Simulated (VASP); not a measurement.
Here is a VASP 6.6.1 calculation.

File INCAR:

```
PREC = Accurate
ENCUT = 520
EDIFF = 1E-6
ISMEAR = 0
SIGMA = 0.1
LREAL = F
LASPH = T
NELM = 100
ALGO = Fast
ISIF = 2
LWAVE = F
LCHARG = F
GGA = PE
NBANDS = 50
```

File KPOINTS:

```
Automatic mesh
0
Gamma
  9 9 1
```

File POSCAR:

```
K
1.0
    4.8138228353      0.0000000000      0.0000000000
   -2.4069114176      4.0667141180      0.0000000000
    0.0000000000      0.0000000000     34.2713955301
K
9
Direct
    0.0000000000      0.0000000000      0.0000000000
    0.0000000000      0.0000000000      0.7777896043
    0.3333333333      0.6666666667      0.8888770624
    0.6666666667      0.3333333333      0.3333333333
    0.6666666667      0.3333333333      0.1111229376
    0.0000000000      0.0000000000      0.2222103957
    0.3333333333      0.6666666667      0.6666666667
    0.3333333333      0.6666666667      0.4444562709
    0.6666666667      0.3333333333      0.5555437291
```

Potentials or basis: VASP PAW PBE potentials, release 64 (K_sv).

The run is started by

```bash
$ cat potpaw_PBE.64/K_sv/POTCAR > POTCAR
$ mpirun -np 1 vasp_std > vasp.out
```

Task: Estimate the pressure.

Result: 0.0 GPa.

Task: What does it give for the largest force?

Result: 0.007 eV/Å.

Forces in eV/Å, atoms in the order of the input:
```
K    0.000  0.000  0.000
K    0.000 -0.007  0.000
K    0.000  0.007  0.000
K    0.000  0.000  0.000
K    0.000 -0.007  0.000
K    0.000  0.007  0.000
K    0.000  0.000  0.000
K    0.000 -0.007  0.000
K    0.000  0.007  0.000
```

Caveat: the cell differs from its parent crystal (uniaxial strain along a: +2.0 %).

Cost: the PBE single point behind this (9 atoms in its input) took 16 min of wall time on one MPI rank of Intel Xeon 6975P-C (Granite Rapids). The host was shared with other jobs.
